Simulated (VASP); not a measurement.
Wanted: the native input for a VASP 6.6.1 run.

```
Task                   : single point
Functional             : PBE
Potentials or basis    : VASP PAW PBE potentials, release 64 (Hf_pv, C)
Cutoff                 : 600 eV
k mesh                 : 16 × 16 × 16
Occupations            : fermi-dirac, width 0.05 eV
Spin                   : no spin polarisation
Dipole correction      : no
Further INCAR settings : ALGO = Normal; EDIFF = 1e-06; NBANDS = 14
```

The structure of HfC (rocksalt type) lies in POSCAR:

```
HfC
1.0
    0.0000000000      2.3256181641      2.3256181641
    2.3256181641      0.0000000000      2.3256181641
    2.3256181641      2.3256181641      0.0000000000
Hf C
1 1
Direct
    0.0000000000      0.0000000000      0.0000000000
    0.5000000000      0.5000000000      0.5000000000
```

One way to write it, as run:

INCAR

```
PREC     = Accurate       # precision mode
ENCUT    = 600            # plane-wave cutoff, eV
EDIFF    = 1E-6           # SCF threshold, eV
ISMEAR   = -1             # smearing method
SIGMA    = 0.05           # smearing width, eV
LREAL    = F              # projectors in reciprocal space
LASPH    = T              # aspherical terms in the spheres
NELM     = 120            # most SCF steps
ALGO     = Normal         # electronic algorithm
ISIF     = 2              # what is computed and relaxed
LWAVE    = F              # write WAVECAR
LCHARG   = F              # write CHGCAR
GGA      = PE             # functional
NBANDS   = 14             # bands
GGA_COMPAT= F
```

KPOINTS

```
Automatic mesh
0
Gamma
  16 16 16
```

Potentials or basis: VASP PAW PBE potentials, release 64 (Hf_pv, C).

Run with:

```sh
$ cat potpaw_PBE.64/Hf_pv/POTCAR potpaw_PBE.64/C/POTCAR > POTCAR
$ mpirun -np 1 vasp_std > vasp.out
```

Results of the run:

```
Pressure               : -0.7 GPa
Band gap on the k mesh : zero (bands 7 and 8 overlap by 1.42 eV)
```

Caveat: spin-orbit coupling is left out, which moves the levels of the heavy elements.

It took 46 s on 1 thread of Intel Xeon 8481C (shared host), peak memory 0.21 GiB.
